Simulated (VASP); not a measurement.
Wanted: the native input for a VASP 6.6.1 run.

```
Task                   : single point
Functional             : PBE
Potentials or basis    : VASP PAW PBE potentials, release 64 (Cd, Te)
Cutoff                 : 520 eV
k mesh                 : 8 × 8 × 8
Occupations            : gaussian, width 0.02 eV
Spin                   : no spin polarisation
Dipole correction      : no
Further INCAR settings : ALGO = Normal; EDIFF = 1e-06; NBANDS = 16
```

The structure of CdTe lies in POSCAR:

```
CdTe
1.0
   -0.0227234500      3.3855056000      3.2667283000
    3.2697410000      0.0194864000      3.2245184500
    3.3319500500      3.4055048000     -0.0427226500
Cd Te
1 1
Direct
    0.0087815913     -0.0067659906     -0.0116271451
    0.7412184087      0.7567659906      0.7616271451
```

This cell differs from its parent crystal: atoms moved at random and the cell strained at random.

The input as run:

INCAR

```
PREC = Accurate ; ENCUT = 520
EDIFF = 1E-6 ; ISMEAR = 0
SIGMA = 0.02 ; LREAL = False
LASPH = True ; NELM = 60
ALGO = Normal ; ISIF = 2
LWAVE = False ; LCHARG = True
GGA = PE ; LELF = True
LVHAR = True ; NBANDS = 16
```

KPOINTS

```
regular mesh
0
Gamma
  8 8 8
```

Potentials or basis: VASP PAW PBE potentials, release 64 (Cd, Te).

Command:

```bash
$ cat potpaw_PBE.64/Cd/POTCAR potpaw_PBE.64/Te/POTCAR > POTCAR
$ mpirun -np 1 vasp_std > vasp.out
```

Results of the run:

| Item | Value |
| --- | --- |
| Pressure | 0.0 GPa |
| Largest force | 0.448 eV/Å |
| Band gap on the k mesh | 0.48 eV |

Caveat: the cell differs from its parent crystal (atoms moved at random and the cell strained at random); spin-orbit coupling is left out, which moves the levels of the heavy elements.

Run time: 4.8 min on 1 thread of Intel Xeon 8259CL (shared host), peak memory 0.45 GiB.
